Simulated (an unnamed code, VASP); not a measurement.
## One calculation of Li, two programs

```
CELL_PARAMETERS angstrom
-1.78974 1.78974 1.75465
1.78974 -1.78974 1.75465
1.78974 1.78974 -1.75465
ATOMIC_POSITIONS crystal
Li 0.00000 0.00000 0.00000
```

Alike in both runs: functional PBE; k mesh 9 × 9 × 9; occupations fermi-dirac, width 0.05 eV; no spin polarisation.

|  | VASP | unnamed code |
| --- | --- | --- |
| version | VASP 6.6.1 | unnamed code |
| potentials or method | VASP PAW PBE potentials, release 64 (Li_sv) | unnamed-code PAW |
| plane-wave cutoff (eV) | 750 | 420 |
| valence electrons in the cell | 3 | 3 |
| task | single point | band structure |

```csv
,VASP,unnamed code,unnamed code less VASP
gap on the k mesh at the Fermi level (eV),none,none,-
pressure (GPa),-1.3,-1.2,+0.10
"traceless stress, the component that is largest in VASP (GPa)",-0.17,-0.17,-0.001
```

A gap of «none» marks a metal or a gap that the smearing closes. The functional is the same, so the differences come from potentials, cutoffs and numerics.

Run times:

|  | VASP | unnamed code |
| --- | --- | --- |
| wall time | not given | 0.98 s |
| run on | 1 core | 2 threads |
| processor | Intel Xeon 8259CL | Arm Neoverse V1 |
| launch command | `mpirun -np 1 vasp_std > vasp.out` | `dft run input.yaml --threads 2 --pin off --max-ram 5632MiB --backend cpu --events-out ev --progress --plain --runs-dir out` |

Each run was timed once on a shared host, so it is rough. A time includes anything else that the run computed. The unnamed code was a development build.
